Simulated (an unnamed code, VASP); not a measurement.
This is a calculation of SiO2 for the unnamed code.

File input.yaml:

```yaml
crystal:
  lattice:
    - [4.982, 0.0, 0.0]
    - [0.0, 4.982, 0.0]
    - [0.0, 0.0, 6.963]
  atoms:
    - { symbol: Si, position: [0.79897, 0.20103, 0.75] }
    - { symbol: Si, position: [0.70103, 0.70103, 0.5] }
    - { symbol: Si, position: [0.20103, 0.79897, 0.25] }
    - { symbol: Si, position: [0.29897, 0.29897, 0.0] }
    - { symbol: O, position: [0.10347, 0.23989, 0.82187] }
    - { symbol: O, position: [0.26011, 0.60347, 0.07187] }
    - { symbol: O, position: [0.89653, 0.76011, 0.32187] }
    - { symbol: O, position: [0.73989, 0.39653, 0.57187] }
    - { symbol: O, position: [0.60347, 0.26011, 0.92813] }
    - { symbol: O, position: [0.76011, 0.89653, 0.67813] }
    - { symbol: O, position: [0.39653, 0.73989, 0.42813] }
    - { symbol: O, position: [0.23989, 0.10347, 0.17813] }
hamiltonian:
  xc: rpbe
  pseudopotentials: { kind: paw }
  dispersion: d3bj
kpoints:
  mp_grid: { grid: [6, 6, 4] }
scf:
  occupations: { method: fermi_dirac, width: 0.05 }
output:
  forces: true
  stress: true
  eigenvalues: true
relax:
  f_tol: 0.01
  max_steps: 40
  cell: { stress_tol: 0.05 }
```

Potentials or basis: unnamed-code PAW.

Run with:

```sh
$ dft run input.yaml --threads 4 --pin off --max-ram 11264MiB --backend cpu --events-out ev --progress --plain --runs-dir out
```

Problem. Set up the same calculation for VASP 6.6.1. Potentials there: VASP PAW PBE potentials, release 64 (Si, O).

Solution. As run (the cutoff follows the program's own potentials):

The input INCAR:

```
SYSTEM = SiO2
PREC = Accurate
ENCUT = 600
EDIFF = 1E-7
ISMEAR = -1
SIGMA = 0.05
LREAL = .False.
LASPH = .True.
NELM = 120
ALGO = Normal
ISIF = 3
LWAVE = .False.
LCHARG = .False.
GGA = RP
IVDW = 12
IBRION = 2
NSW = 60
EDIFFG = -0.01
GGA_COMPAT = .False.
NELMIN = 4
```

Contents of KPOINTS:

```
regular mesh
0
Gamma
  6 6 4
  0 0 0
```

The input POSCAR:

```
SiO2
1.0
    4.9820000000      0.0000000000      0.0000000000
    0.0000000000      4.9820000000      0.0000000000
    0.0000000000      0.0000000000      6.9630000000
Si O
4 8
Direct
    0.7989700000      0.2010300000      0.7500000000
    0.7010300000      0.7010300000      0.5000000000
    0.2010300000      0.7989700000      0.2500000000
    0.2989700000      0.2989700000      0.0000000000
    0.1034700000      0.2398900000      0.8218700000
    0.2601100000      0.6034700000      0.0718700000
    0.8965300000      0.7601100000      0.3218700000
    0.7398900000      0.3965300000      0.5718700000
    0.6034700000      0.2601100000      0.9281300000
    0.7601100000      0.8965300000      0.6781300000
    0.3965300000      0.7398900000      0.4281300000
    0.2398900000      0.1034700000      0.1781300000
```

Potentials or basis: VASP PAW PBE potentials, release 64 (Si, O).

Command:

```sh
$ cat potpaw_PBE.64/Si/POTCAR potpaw_PBE.64/O/POTCAR > POTCAR
$ mpirun -np 1 vasp_std > vasp.out
```

Both were run:

|  | VASP | unnamed code | unnamed code less VASP |
| --- | --- | --- | --- |
| gap on the k mesh at the Fermi level, each at its own relaxed structure (eV) | 5.98 | 5.95 | -0.035 |
| relaxed volume (Å³/atom) | 12.35 | 12.48 | +0.130 |
| relaxed length of the cell vector where the two differ most in proportion (Å) | 6.495 | 6.520 | +0.0251 |

VASP's potentials were made for PBE, not for RPBE.

Noted on the unnamed code's run: the plane-wave basis is chosen anew once the cell has moved, so the energies of steps on either side of that aren't comparable.

Cost of the runs:

- unnamed code: 72 s of wall time on 4 threads of an Arm Neoverse V2, started by `dft run input.yaml --threads 4 --pin off --max-ram 11264MiB --backend cpu --events-out ev --progress --plain --runs-dir out`.

Each time is that of a single run on a host shared with other jobs, which can slow it. The unnamed code's time covers its whole relaxation, of 13 steps. The unnamed code was a development build.
